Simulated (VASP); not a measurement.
# BaO (Fm-3m) in VASP: notebook

Runs on BaO. Level: PBEsol. Tasks: single point.

Everything below comes from runs of VASP 6.6.1. Logs are shortened: lines on timing, memory, paths and dates and some standing lists are left out, and cuts for length are marked.

### 1 The cell of the first run

The structure is cubic, space group Fm-3m (No. 225). Conventional cell: a = 5.490 Å, b = 5.490 Å, c = 5.490 Å, α = 90.00°, β = 90.00°, γ = 90.00°. Ba (site symmetry m-3m) has 6 O at 2.75 Å within 3.6 Å. Within 3.6 Å of O (site symmetry m-3m) lie 6 Ba at 2.75 Å.

### 2 Single point, PBEsol

INCAR reads:

```
PREC = Accurate
ENCUT = 600
EDIFF = 1E-6
ISMEAR = 0
SIGMA = 0.01
LREAL = False
LASPH = True
NELM = 120
ALGO = Normal
ISIF = 2
LWAVE = False
LCHARG = False
GGA = PS
NBANDS = 15
GGA_COMPAT = False
```

KPOINTS reads:

```
Automatic mesh
0
Gamma
  8 8 8
```

POSCAR reads:

```
BaO
1.0
    0.0000000000      2.7451861549      2.7451861549
    2.7451861549      0.0000000000      2.7451861549
    2.7451861549      2.7451861549      0.0000000000
Ba O
1 1
Direct
    0.0000000000      0.0000000000      0.0000000000
    0.5000000000      0.5000000000      0.5000000000
```

Potentials or basis: VASP PAW PBE potentials, release 64 (Ba_sv, O).

Launch:

```sh
$ cat potpaw_PBE.64/Ba_sv/POTCAR potpaw_PBE.64/O/POTCAR > POTCAR
$ mpirun -np 1 vasp_std > vasp.out
```

OUTCAR:

```text
PREC = Accurate
   ENCUT = 600
   EDIFF = 1E-6
   ISMEAR = 0
   LREAL = False
   LASPH = True
   NELM = 120
   ISIF = 2
   GGA = PS

 ion  position               nearest neighbor table
   1  0.000  0.000  0.000-   2 2.75   2 2.75   2 2.75   2 2.75   2 2.75   2 2.75
   2  0.500  0.500  0.500-   1 2.75   1 2.75   1 2.75   1 2.75   1 2.75   1 2.75

  LATTYP: Found a face centered cubic cell.
 ALAT       =     5.4903723098

  Lattice vectors:

 A1 = (   0.0000000000,   2.7451861549,   2.7451861549)
 A2 = (   2.7451861549,   0.0000000000,   2.7451861549)
 A3 = (   2.7451861549,   2.7451861549,   0.0000000000)

Analysis of symmetry for initial positions (statically):
=====================================================================
 Subroutine PRICEL returns:
 Original cell was already a primitive cell.

 Routine SETGRP: Setting up the symmetry group for a
 face centered cubic supercell.

 Subroutine GETGRP returns: Found 48 space group operations
 (whereof 48 operations were pure point group operations)
 out of a pool of 48 trial point group operations.

The static configuration has the point symmetry O_h .

Analysis of symmetry for dynamics (positions and initial velocities):
=====================================================================
 Subroutine PRICEL returns:
 Original cell was already a primitive cell.

 Routine SETGRP: Setting up the symmetry group for a
 face centered cubic supercell.

 Subroutine GETGRP returns: Found 48 space group operations
 (whereof 48 operations were pure point group operations)
 out of a pool of 48 trial point group operations.

The dynamic configuration has the point symmetry O_h .

 Subroutine INISYM returns: Found 48 space group operations
 (whereof 48 operations are pure point group operations),
 and found     1 'primitive' translations

----------------------------------------------------------------------------------------

                                     Primitive cell

  volume of cell :      41.3757

  direct lattice vectors                    reciprocal lattice vectors
     0.000000000  2.745186155  2.745186155    -0.182137011  0.182137011  0.182137011
     2.745186155  0.000000000  2.745186155     0.182137011 -0.182137011  0.182137011
     2.745186155  2.745186155  0.000000000     0.182137011  0.182137011 -0.182137011

  length of vectors
     3.882279491  3.882279491  3.882279491     0.315470556  0.315470556  0.315470556

  position of ions in fractional coordinates (direct lattice)
     0.000000000  0.000000000  0.000000000
     0.500000000  0.500000000  0.500000000

  ion indices of the primitive-cell ions
   primitive index   ion index
                 1           1
                 2           2

----------------------------------------------------------------------------------------

 KPOINTS: Automatic mesh

Automatic generation of k-mesh.
 Grid dimensions read from file:
 generate k-points for:    8    8    8

 Generating k-lattice:

  Cartesian coordinates                     Fractional coordinates (reciprocal lattice)
    -0.022767126  0.022767126  0.022767126     0.125000000  0.000000000  0.000000000
     0.022767126 -0.022767126  0.022767126     0.000000000  0.125000000  0.000000000
     0.022767126  0.022767126 -0.022767126     0.000000000  0.000000000  0.125000000

  Length of vectors
     0.039433820  0.039433820  0.039433820

  Shift w.r.t. Gamma in fractional coordinates (k-lattice)
     0.000000000  0.000000000  0.000000000

 Subroutine IBZKPT returns following result:
 ===========================================

 Found     29 irreducible k-points:

 Following reciprocal coordinates:
            Coordinates               Weight
  0.000000  0.000000  0.000000      1.000000
  0.125000  0.000000  0.000000      8.000000
  0.250000  0.000000  0.000000      8.000000
  0.375000  0.000000  0.000000      8.000000
  0.500000  0.000000  0.000000      4.000000
  0.125000  0.125000  0.000000      6.000000
[... 16 lines left out ...]
  0.500000  0.250000  0.125000     48.000000
 -0.375000  0.250000  0.125000     24.000000
 [... further k-points ...]
   k-points           NKPTS =     29   k-points in BZ     NKDIM =     29   number of bands    NBANDS=     15
   number of dos      NEDOS =    301   number of ions     NIONS =      2
   total plane-waves  NPLWV =  32768
   dimension x,y,z NGX =    32 NGY =   32 NGZ =   32
   dimension x,y,z NGXF=    64 NGYF=   64 NGZF=   64
   ions per type =               1   1
   NGX,Y,Z   is equivalent  to a cutoff of  13.70, 13.70, 13.70 a.u.
   NGXF,Y,Z  is equivalent  to a cutoff of  27.41, 27.41, 27.41 a.u.
 SYSTEM =  unknown system
   PREC   = accura    normal or accurate (medium, high low for compatibility)
   ISTART =      0    job   : 0-new  1-cont  2-samecut
   ICHARG =      2    charge: 1-file 2-atom 10-const
   ISPIN  =      1    spin polarized calculation?
   LNONCOLLINEAR =      F non collinear calculations
   LSORBIT =      F    spin-orbit coupling
   LASPH  =      T    aspherical Exc in radial PAW
   ENCUT  =  600.0 eV  44.10 Ry    6.64 a.u.   7.75  7.75  7.75*2*pi/ulx,y,z
   NELM   =    120;   NELMIN=  2; NELMDL= -5     # of ELM steps
   EDIFF  = 0.1E-05   stopping-criterion for ELM
   LREAL  =      F    real-space projection
[... 7 lines left out ...]
   TEBEG  =    0.0;   TEEND  =   0.0 temperature during run
   PSTRESS=    0.0 pullay stress
   NELECT =      16.0000    total number of electrons
   NUPDOWN=      -1.0000    fix difference up-down
   EMIN   =  10.00;   EMAX   =-10.00  energy-range for DOS
   EFERMI =   0.00;   METHOD = LEGACY
   ISMEAR =     0;   SIGMA  =   0.01  broadening in eV -4-tet -1-fermi 0-gaus
   EFERMI_NEDOS =   21; number of points for ismear=-14 and -15
   IALGO  =     38    algorithm
   IMIX   =      4    mixing-type and parameters
     AMIX     =   0.40;   BMIX     =  1.00
     AMIX_MAG =   1.60;   BMIX_MAG =  1.00
  volume/ion in A,a.u.               =      20.69       139.61
  Fermi-wavevector in a.u.,A,eV,Ry     =   1.192705  2.253886 19.354902  1.422545
  Thomas-Fermi vector in A             =   2.328737
   LORBIT       =      0    0 simple, 1 ext, 2 COOP (PROOUT), +10 PAW based schemes
   GGA     = PS    functional components
   LHFCALC =     F    Hartree Fock is set to
   AEXX    =    0.0000 exact exchange contribution
   IVDW    =     0    specifies the selected vdW correction
   LEPSILON=     F    determine dielectric tensor
   LRPA    =     F    only Hartree local field effects (RPA)
 non-spin polarized calculation
 Gauss-broadening in eV      SIGMA  =   0.01
  energy-cutoff  :      600.00
  volume of cell :       41.38
 maximum number of plane-waves:      1411
   NGX = 15   NGY = 15   NGZ = 15

 number of electron      15.9999997 magnetization

 Free energy of the ion-electron system (eV)
  ---------------------------------------------------
  ext. energy  EPLUGINS =         0.00000000
  ---------------------------------------------------
  free energy    TOTEN  =       -12.39499885 eV

  energy without entropy =      -12.39499885  energy(sigma->0) =      -12.39499885

 E-fermi :   2.0434     XC(G=0):  -9.9780

 val. band max:        1.8966131812   @ k =   0.5000   0.5000   0.0000
 cond. band min:       3.6668262141   @ k =   0.5000   0.5000   0.0000
 fundamental gap:      1.7702130329
 Fermi energy:         2.0434339094

 k-point     1 :       0.0000    0.0000    0.0000
  band No.  band energies     occupation
      1     -23.9552      2.00000
      2     -13.1154      2.00000
      3      -8.3898      2.00000
      4      -8.3898      2.00000
      5      -8.3898      2.00000
      6       1.4702      2.00000
      7       1.4702      2.00000
      8       1.4702      2.00000
      9       5.3701      0.00000
     10       6.5073      0.00000
     11       6.5073      0.00000
     12       6.5073      0.00000
     13       8.8631      0.00000
     14       8.8631      0.00000
     15      11.6624      0.00000

 k-point     2 :       0.1250    0.0000    0.0000
  band No.  band energies     occupation
      1     -23.9141      2.00000
      2     -13.2342      2.00000
      3      -8.4281      2.00000
      4      -8.4094      2.00000
      5      -8.4094      2.00000
      6       1.1140      2.00000
      7       1.2564      2.00000
      8       1.2564      2.00000
      9       6.0244      0.00000
     10       6.3813      0.00000
     11       6.8094      0.00000
     12       6.8094      0.00000
     13       9.2848      0.00000
     14       9.2848      0.00000
     15      12.6692      0.00000

 k-point     3 :       0.2500    0.0000    0.0000
  band No.  band energies     occupation
      1     -23.8121      2.00000
      2     -13.5221      2.00000
      3      -8.5134      2.00000
      4      -8.4555      2.00000
      5      -8.4555      2.00000
      6       0.4532      2.00000
      7       0.8030      2.00000
      8       0.8030      2.00000
      9       6.2696      0.00000
     10       7.6291      0.00000
     11       7.6291      0.00000
     12       7.6666      0.00000
     13      10.3256      0.00000
     14      10.3256      0.00000
     15      14.8466      0.00000
[... 343 lines left out ...]
 k-point    23 :       0.5000    0.2500    0.1250
  band No.  band energies     occupation
      1     -23.6547      2.00000
      2     -13.6954      2.00000
      3      -9.0627      2.00000
      4      -8.9134      2.00000
      5      -8.5156      2.00000
      6       0.3270      2.00000
      7       0.5987      2.00000
      8       1.2711      2.00000
      9       5.9194      0.00000
     10       7.8686      0.00000
     11       9.3324      0.00000
     12       9.4671      0.00000
     13      11.5585      0.00000
     14      13.0210      0.00000
     15      14.7391      0.00000

 k-point    24 :      -0.3750    0.2500    0.1250
  band No.  band energies     occupation
      1     -23.6192      2.00000
      2     -13.7503      2.00000
      3      -9.0830      2.00000
      4      -9.0782      2.00000
      5      -8.5049      2.00000
      6       0.2125      2.00000
      7       0.8786      2.00000
      8       0.9433      2.00000
      9       6.6804      0.00000
     10       7.2967      0.00000
     11       9.8399      0.00000
     12       9.8578      0.00000
     13      12.1554      0.00000
     14      13.7663      0.00000
     15      14.1136      0.00000

 [... further k-points ...]

------------------------ aborting loop because EDIFF is reached ----------------------------------------

  FORCE on cell =-STRESS in cart. coord.  units (eV):
  Direction    XX          YY          ZZ          XY          YZ          ZX
  --------------------------------------------------------------------------------------
  -------------------------------------------------------------------------------------
  Total        0.4684163      0.4684163      0.4684163     -0.0000000     -0.0000000     -0.0000000
  in kB       18.1383260     18.1383260     18.1383260     -0.0000000     -0.0000000     -0.0000000
  external PRESSURE =      18.1383260 kB  Pullay stress =       0.0000000 kB

 VOLUME and BASIS-vectors are now :
 -----------------------------------------------------------------------------
  energy-cutoff  :      600.00
  volume of cell :       41.38
      direct lattice vectors                 reciprocal lattice vectors
     0.000000000  2.745186155  2.745186155    -0.182137011  0.182137011  0.182137011
     2.745186155  0.000000000  2.745186155     0.182137011 -0.182137011  0.182137011
     2.745186155  2.745186155  0.000000000     0.182137011  0.182137011 -0.182137011

 POSITION                                       TOTAL-FORCE (eV/Angst)
 -----------------------------------------------------------------------------------
      0.00000      0.00000      0.00000        -0.000000     -0.000000      0.000000
      2.74519      2.74519      2.74519         0.000000      0.000000     -0.000000
 -----------------------------------------------------------------------------------
    total drift:                                0.000000     -0.000000      0.000000

  FREE ENERGIE OF THE ION-ELECTRON SYSTEM (eV)
  ---------------------------------------------------
  free  energy   TOTEN  =       -12.3949988489 eV

  energy  without entropy=      -12.3949988489  energy(sigma->0) =      -12.39499885
```

Wall time 21 s (1 thread of Intel Xeon 6975P-C, shared host); peak memory 0.19 GiB.

Results:

```yaml
Free_energy: -12.3950 eV
Pressure: 1.8 GPa
Band_gap_on_the_k_mesh: 1.77 eV
```

Levels at points of the mesh, in eV from the valence-band top:
```csv
k point,band 4,band 5,band 6,band 7,band 8,band 9,band 10,band 11,band 12,band 13
"(0.00, 0.00, 0.00)",-10.29,-10.29,-0.43,-0.43,-0.43,3.47,4.61,4.61,4.61,6.97
"(0.50, 0.00, 0.00)",-10.41,-10.41,-2.17,-1.63,-1.63,4.88,7.22,7.22,8.15,10.73
"(0.50, 0.50, 0.00)",-10.93,-10.93,-0.20,-0.20,0.00,1.77,6.03,9.02,9.38,9.95
```

Caveat: the PAW data sets were made with another functional, which shifts forces and pressure a little; spin-orbit coupling is left out, which moves the levels of the heavy elements.

### 3 Single point, PBEsol

INCAR reads:

```
SYSTEM = BaO
PREC = Accurate
ENCUT = 600
EDIFF = 1E-6
ISMEAR = 0
SIGMA = 0.01
LREAL = .False.
LASPH = .True.
NELM = 120
ALGO = Normal
ISIF = 2
LWAVE = .False.
LCHARG = .True.
GGA = PS
LELF = .True.
LVHAR = .True.
NBANDS = 15
GGA_COMPAT = .False.
```

KPOINTS reads:

```
Automatic mesh
0
Gamma
  8 8 8
  0 0 0
```

POSCAR is that of step 2.

Potentials or basis: VASP PAW PBE potentials, release 64 (Ba_sv, O).

Launch:

```sh
$ cat potpaw_PBE.64/Ba_sv/POTCAR potpaw_PBE.64/O/POTCAR > POTCAR
$ mpirun -np 1 vasp_std > vasp.out
```

Run time: 23 s. Hardware: 1 thread of Intel Xeon 6975P-C, shared host; peak memory 0.19 GiB.

The run converged. Its results:

```
Free energy            : -12.3950 eV
Pressure               : 1.8 GPa
Band gap on the k mesh : 1.77 eV
```

Levels at points of the mesh, in eV from the valence-band top:
| k point | band 5 | band 6 | band 7 | band 8 | band 9 | band 10 | band 11 | band 12 |
| --- | --- | --- | --- | --- | --- | --- | --- | --- |
| (0.00, 0.00, 0.00) | -10.29 | -0.43 | -0.43 | -0.43 | 3.47 | 4.61 | 4.61 | 4.61 |
| (0.50, 0.00, 0.00) | -10.41 | -2.17 | -1.63 | -1.63 | 4.88 | 7.22 | 7.22 | 8.15 |
| (0.50, 0.50, 0.00) | -10.93 | -0.20 | -0.20 | 0.00 | 1.77 | 6.03 | 9.02 | 9.38 |

Caveat: the PAW data sets were made with another functional, which shifts forces and pressure a little; spin-orbit coupling is left out, which moves the levels of the heavy elements.

### 4 Single point, PBEsol

This run uses another cell than the first one, of 20.38 Å³/atom.

INCAR reads:

```
SYSTEM = BaO
ALGO     = Normal         ! electronic algorithm
EDIFF    = 1E-6           ! SCF threshold, eV
ENCUT    = 600            ! plane-wave cutoff, eV
GGA      = PS             ! functional
GGA_COMPAT= .False.      
ISIF     = 2              ! what is computed and relaxed
ISMEAR   = 0              ! smearing method
LASPH    = .True.         ! aspherical terms in the spheres
LCHARG   = .True.         ! write CHGCAR
LELF     = .True.         ! ELF
LREAL    = .False.        ! projectors in reciprocal space
LVHAR    = .True.       
LWAVE    = .False.        ! write WAVECAR
NBANDS   = 15             ! bands
NELM     = 120            ! most SCF steps
PREC     = Accurate       ! precision mode
SIGMA    = 0.01           ! smearing width, eV
```

KPOINTS reads:

```
k-points
0
Gamma
  8 8 8
  0 0 0
```

POSCAR reads:

```
BaO
1.0
    0.0000000000      2.7314602241      2.7314602241
    2.7314602241      0.0000000000      2.7314602241
    2.7314602241      2.7314602241      0.0000000000
Ba O
1 1
Direct
    0.0000000000      0.0000000000      0.0000000000
    0.5000000000      0.5000000000      0.5000000000
```

Launch:

```sh
$ cat potpaw_PBE.64/Ba_sv/POTCAR potpaw_PBE.64/O/POTCAR > POTCAR
$ mpirun -np 1 vasp_std > vasp.out
```

Run time: 21 s. Hardware: 1 thread of Intel Xeon 6975P-C, shared host; peak memory 0.18 GiB.

Results (log left out):

```yaml
Free_energy: -12.3848 eV
Pressure: 3.1 GPa
Band_gap_on_the_k_mesh: 1.71 eV
```

Levels at points of the mesh, in eV from the valence-band top:
| k point | band 6 | band 7 | band 8 | band 9 | band 10 | band 11 |
| --- | --- | --- | --- | --- | --- | --- |
| (0.00, 0.00, 0.00) | -0.47 | -0.47 | -0.47 | 3.53 | 4.59 | 4.59 |
| (0.50, 0.00, 0.00) | -2.23 | -1.71 | -1.71 | 4.89 | 7.26 | 7.26 |
| (0.50, 0.50, 0.00) | -0.23 | -0.23 | 0.00 | 1.71 | 6.08 | 9.08 |

Caveat: the cell stands under pressure; the PAW data sets were made with another functional, which shifts forces and pressure a little; spin-orbit coupling is left out, which moves the levels of the heavy elements. A k mesh can miss the band edges.

[end of part 1 of 2]
